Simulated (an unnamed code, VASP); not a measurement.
## SiHgRh: VASP beside the unnamed code

INCAR

```
PREC = Accurate
ENCUT = 520
EDIFF = 1E-6
ISMEAR = 0
SIGMA = 0.1
LREAL = False
LASPH = True
NELM = 60
ALGO = Fast
ISIF = 2
LWAVE = False
LCHARG = True
GGA = PE
LELF = True
LVHAR = True
NBANDS = 40
```

Contents of KPOINTS:

```
regular mesh
0
Gamma
  6 4 4
```

POSCAR

```
SiHgRh
1.0
    3.2896410706      0.0000000000      0.0000000000
   -0.0404179234      4.4957027668      0.0000000000
   -1.4872385830     -1.4753406827      7.0612437194
Si Hg Rh
2 2 2
Direct
    0.8542583245      0.5893196875      0.8079861036
    0.6416957181      0.8034254272      0.3654706702
    0.1967782036      0.3678080037      0.4721461843
    0.4761969075      0.0802742202      0.0277393287
    0.7934664948      0.0532476567      0.6884946574
    0.0376043516      0.6059250046      0.1381630557
```

Input for the unnamed code:

```yaml
crystal:
  lattice:
    - [3.2896410706, 0.0, 0.0]
    - [-0.0404179234, 4.4957027668, 0.0]
    - [-1.487238583, -1.4753406827, 7.0612437194]
  atoms:
    - { symbol: Si, position: [0.8542583245, 0.5893196875, 0.8079861036] }
    - { symbol: Si, position: [0.6416957181, 0.8034254272, 0.3654706702] }
    - { symbol: Hg, position: [0.1967782036, 0.3678080037, 0.4721461843] }
    - { symbol: Hg, position: [0.4761969075, 0.0802742202, 0.0277393287] }
    - { symbol: Rh, position: [0.7934664948, 0.0532476567, 0.6884946574] }
    - { symbol: Rh, position: [0.0376043516, 0.6059250046, 0.1381630557] }
basis:
  ecutwfc: 420
kpoints:
  mp_grid: { grid: [6, 4, 4] }
hamiltonian:
  xc: pbe
scf:
  occupations: { method: gaussian, width: 0.1 }
  lower_state_search: "off"
output:
  forces: true
  stress: true
  eigenvalues: true
```

Change from the starting cell: the structure that the rattled cell fell into.

Alike in both runs: task single point; functional PBE; k mesh 6 × 4 × 4; occupations gaussian, width 0.1 eV; no spin polarisation.

|  | VASP | unnamed code |
| --- | --- | --- |
| version | VASP 6.6.1 | unnamed code |
| potentials or method | VASP PAW PBE potentials, release 64 (Si, Hg, Rh_pv) | scalar-relativistic, plane waves, PAW |
| plane-wave cutoff (eV) | 520 | 420 |
| valence electrons in the cell | 62 | 82 |

VASP gave:

```
gap on the k mesh at the Fermi level (eV)                     : none
pressure (GPa)                                                : 0.9
traceless stress, the component that is largest in VASP (GPa) : 1.76
rms of the force components (eV/Å)                            : 0.129
```

Q: Estimate the unnamed code's values.

A: gap on the k mesh at the Fermi level (eV): none; pressure (GPa): 0.5; traceless stress, the component that is largest in VASP (GPa): 1.79; rms of the force components (eV/Å): 0.125.

Atom by atom the forces differ by 0.009 eV/Å (rms over components). A gap of «none» marks a metal or a gap that the smearing closes. VASP's potentials hold 62 valence electrons a cell and the unnamed code's 82, so a difference there can come from the potentials and not from the codes.

Neither program's run includes spin-orbit coupling.

Run times:

- unnamed code: 18 s of wall time on 1 thread of an Arm Neoverse V2, started by `dft run input.yaml --threads 1 --pin off --max-ram 2560MiB --backend cpu --events-out ev --progress --plain --runs-dir out`.

Each run was timed once on a host shared with other jobs, which can slow it. A time includes anything else that the run computed. The unnamed code was a development build.
